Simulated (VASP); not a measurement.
WSe2: single point with PBE

WSe2:

```
W Se
1.0
     3.24993    0.00000    0.00000
     0.00000    5.62904    0.00000
     0.00000    0.00000   12.82612
W Se
4 8
Direct
  0.00000 0.66659 0.75000
  0.50000 0.16659 0.75000
  0.00000 0.33341 0.25000
  0.50000 0.83341 0.25000
  0.00000 0.33323 0.88191
  0.50000 0.83323 0.88191
  0.00000 0.66677 0.38191
  0.50000 0.16677 0.38191
  0.00000 0.33323 0.61809
  0.50000 0.83323 0.61809
  0.00000 0.66677 0.11809
  0.50000 0.16677 0.11809
```

```json
{"Program": "VASP 6.6.1", "Task": "single point", "Functional": "PBE", "Potentials or basis": "VASP PAW PBE potentials, release 64 (W_sv, Se)", "Cutoff": "500 eV", "k mesh": "5 × 3 × 1", "Occupations": "fermi-dirac, width 0.01 eV", "Spin": "no spin polarisation", "Dipole correction": "no", "Further INCAR settings": "ALGO = Normal; EDIFF = 1e-06; NBANDS = 64"}
```

* Pressure: 6.4 GPa
* Largest force: 0.067 eV/Å
* Band gap on the k mesh: 0.93 eV

Forces on the atoms (eV/Å):
```
W    0.000  0.000  0.000
W    0.000  0.000  0.000
W    0.000  0.000  0.000
W    0.000  0.000  0.000
Se   0.000  0.000  0.067
Se   0.000  0.000  0.067
Se   0.000  0.000  0.067
Se   0.000  0.000  0.067
Se   0.000  0.000 -0.067
Se   0.000  0.000 -0.067
Se   0.000  0.000 -0.067
Se   0.000  0.000 -0.067
```

Stress tensor (GPa, compression positive):
```
6.73 0.00 0.00
0.00 6.68 0.00
0.00 0.00 5.78
```

Levels at points of the mesh, in eV from the valence-band top:
```tsv
k point	band 50	band 51	band 52	band 53	band 54	band 55
(0.00, 0.00, 0.00)	-1.00	-0.92	0.00	2.33	2.35	2.37
```

Run time: 98 s on 1 thread of Intel(R) Xeon(R) Processor (Emerald Rapids), with other jobs on the host, peak memory 0.32 GiB.

Caveat: the k points lie up to 0.49 Å⁻¹ apart; spin-orbit coupling is left out, which moves the levels of the heavy elements; this functional lacks dispersion, which binds layers or chains, so the pressure and a relaxed spacing across them are unreliable. A k mesh can miss the band edges.
